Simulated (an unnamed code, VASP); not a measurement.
**One calculation of Ti2TeS, two programs**

```
CELL_PARAMETERS angstrom
1.73018 -2.99677 0.00000
-5.19055 -2.99677 0.00000
0.00000 0.00000 -6.93011
ATOMIC_POSITIONS crystal
Ti 0.50000 0.83333 0.27953
Ti 0.00000 0.33333 0.27953
Ti 0.50000 0.83333 0.72047
Ti 0.00000 0.33333 0.72047
Te 0.00000 0.00000 0.00000
Te 0.50000 0.50000 0.00000
S 0.00000 0.00000 0.50000
S 0.50000 0.50000 0.50000
```

Alike in both runs: task single point; functional PBE; k mesh 6 × 4 × 4; occupations gaussian, width 0.2 eV; no spin polarisation.

|  | VASP | unnamed code |
| --- | --- | --- |
| version | VASP 6.6.1 | unnamed code |
| potentials or method | VASP PAW PBE potentials, release 64 (Ti_sv, Te, S), cutoff 500 eV | scalar-relativistic, plane waves, PAW |
| valence electrons in the cell | 72 | 92 |

VASP gave:

- gap on the k mesh at the Fermi level (eV): none
- pressure (GPa): 0.1
- rms of the force components (eV/Å): 0.010

Estimate the unnamed code's values.

gap on the k mesh at the Fermi level (eV): none; pressure (GPa): 0.0; rms of the force components (eV/Å): 0.013.

Atom by atom the forces differ by 0.003 eV/Å (rms over components). A gap of «none» marks a metal or a gap that the smearing closes. With one functional, cell and mesh, what is left measures potentials, basis and numerics. VASP's potentials hold 72 valence electrons a cell and the unnamed code's 92, so a difference there can come from the potentials and not from the codes.

Neither program's run includes spin-orbit coupling.

How long it took:

- unnamed code: 13 s of wall time on 1 thread of an Intel Xeon 6975P-C (Granite Rapids), started by `dft run input.yaml --threads 1 --pin off --max-ram 2560MiB --backend cpu --events-out ev --progress --plain --runs-dir out`.

Each time is that of a single run on a host shared with other jobs, which can slow it. A run may also have computed things that aren't shown. The unnamed code was a development build. These times show the scale of the cost.
